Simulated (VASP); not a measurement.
A run of VASP 6.6.1 is set up as follows.

The input POSCAR:

```
B33N31
1.0
    7.2115910000      0.0000000000      0.0000000000
    0.0000000000      7.2115910000      0.0000000000
    0.0000000000      0.0000000000      7.2115910000
B N
33 31
Direct
    0.0003810000      0.0008700000      0.0004500000
    0.0021710000      0.0025150000      0.4995670000
    0.0021160000      0.4999830000      0.0020610000
    0.0010160000      0.5001470000      0.4997020000
    0.4993010000      0.0022170000      0.0018100000
    0.5010560000      0.0019360000      0.4989100000
    0.5010320000      0.4993420000      0.0015390000
    0.4871790000      0.4914600000      0.4912230000
    0.6351230000      0.6059320000      0.6051990000
    0.2501130000      0.2504310000      0.0000130000
    0.2482920000      0.2486040000      0.4991880000
    0.2483820000      0.7527440000      0.0022430000
    0.2493120000      0.7477530000      0.4979460000
    0.7513510000      0.2489760000      0.0016670000
    0.7485540000      0.2500090000      0.4983610000
    0.7510090000      0.7493510000      0.0020640000
    0.7616000000      0.7668150000      0.4950060000
    0.2501210000      0.0004100000      0.2500230000
    0.2484040000      0.0026370000      0.7523390000
    0.2482950000      0.4995910000      0.2481960000
    0.2493070000      0.4983770000      0.7473670000
    0.7513600000      0.0020740000      0.2485330000
    0.7510210000      0.0024970000      0.7489360000
    0.7485610000      0.4987990000      0.2496360000
    0.7615180000      0.4952430000      0.7663270000
    0.0000870000      0.2504430000      0.2500290000
    0.0012390000      0.2494020000      0.7521730000
    0.0012480000      0.7525910000      0.2489620000
    0.0015150000      0.7504120000      0.7499940000
    0.4989330000      0.2482510000      0.2478440000
    0.4994010000      0.2507080000      0.7484110000
    0.4994270000      0.7488050000      0.2503360000
    0.4857800000      0.7677540000      0.7673750000
    0.1253400000      0.1254010000      0.1249930000
    0.1253640000      0.1251290000      0.6245140000
    0.1253430000      0.6249180000      0.1246960000
    0.1252480000      0.6253630000      0.6249690000
    0.6248350000      0.1245410000      0.1241120000
    0.6253030000      0.1261260000      0.6250040000
    0.6253120000      0.6253860000      0.1257350000
    0.3746210000      0.3750200000      0.1241090000
    0.3699900000      0.3706320000      0.6237990000
    0.3756360000      0.8753420000      0.1248020000
    0.3778540000      0.8730840000      0.6234430000
    0.8754830000      0.3754180000      0.1254170000
    0.8750160000      0.3759910000      0.6240200000
    0.8754690000      0.8759480000      0.1253080000
    0.8794060000      0.8799870000      0.6256760000
    0.3746140000      0.1245150000      0.3746250000
    0.3756250000      0.1251910000      0.8749500000
    0.3700160000      0.6241830000      0.3702580000
    0.3778250000      0.6238670000      0.8727140000
    0.8754980000      0.1258160000      0.3749820000
    0.8754600000      0.1257450000      0.8755630000
    0.8750520000      0.6244530000      0.3755710000
    0.8792900000      0.6260580000      0.8794490000
    0.1242880000      0.3750300000      0.3746190000
    0.1254530000      0.3755700000      0.8752240000
    0.1254650000      0.8756220000      0.3751490000
    0.1262210000      0.8756800000      0.8752910000
    0.6240400000      0.3707780000      0.3703920000
    0.6251540000      0.3745860000      0.8773210000
    0.6251800000      0.8777810000      0.3741370000
    0.6262950000      0.8751120000      0.8746920000
```

Contents of INCAR.step1:

```
PREC = Accurate
ENCUT = 520
EDIFF = 1E-5
ISMEAR = -1
SIGMA = 0.05
LREAL = Auto
LASPH = T
NELM = 200
ALGO = Normal
ISIF = 2
LWAVE = T
LCHARG = F
ISPIN = 2
MAGMOM = 0 0 0 0 0 0 0 0.2 0.2 0 0 0 0 0 0 0 0.2 0 0 0 0 0 0 0 0.2 0 0 0 0 0 0 0 0.2 0 0 0 0 0 0 0 0 0 0 0 0 0 0 0 0 0 0 0 0 0 0 0 0 0 0 0 0 0 0 0
LORBIT = 11
NUPDOWN = 1.0
NBANDS = 169
GGA = PE
NELECT = 253.0
ISYM = -1
GGA_COMPAT = F
```

The input INCAR.step2:

```
PREC = Accurate
ENCUT = 520
EDIFF = 1E-6
ISMEAR = -1
SIGMA = 0.05
LREAL = Auto
LASPH = T
NELM = 200
ALGO = Normal
ISIF = 2
LWAVE = F
LCHARG = F
ISPIN = 2
MAGMOM = 0 0 0 0 0 0 0 0.2 0.2 0 0 0 0 0 0 0 0.2 0 0 0 0 0 0 0 0.2 0 0 0 0 0 0 0 0.2 0 0 0 0 0 0 0 0 0 0 0 0 0 0 0 0 0 0 0 0 0 0 0 0 0 0 0 0 0 0 0
LORBIT = 11
NUPDOWN = 1.0
GGA = PE
LHFCALC = T
HFSCREEN = 0.2079
PRECFOCK = Fast
NBANDS = 169
ISTART = 1
NELECT = 253.0
ISYM = -1
GGA_COMPAT = F
```

The input KPOINTS:

```
explicit points
1
Reciprocal
  0.25000000   0.25000000   0.25000000 1
```

Potentials or basis: VASP PAW PBE potentials, release 64 (B, N).

The run is started by

```sh
$ cat potpaw_PBE.64/B/POTCAR potpaw_PBE.64/N/POTCAR > POTCAR
$ cp INCAR.step1 INCAR
$ mpirun -np 1 vasp_std > vasp.out
$ cp INCAR.step2 INCAR
$ mpirun -np 1 vasp_std > vasp.out
```

(1) Estimate the largest force.

Answers

(1) 0.746 eV/Å.

Caveat: the cell carries a net charge on a neutralising background, which shifts energy and pressure; the PAW data sets were made with another functional, which shifts forces and pressure a little; the total moment is fixed, so each spin has its own Fermi level and the state may be an excited one.

Cost: the HSE06 single point behind this (64 atoms in its input) took 40 min on one MPI rank of AMD EPYC 7R43 (Zen 3). The host was shared, so the time is rough.
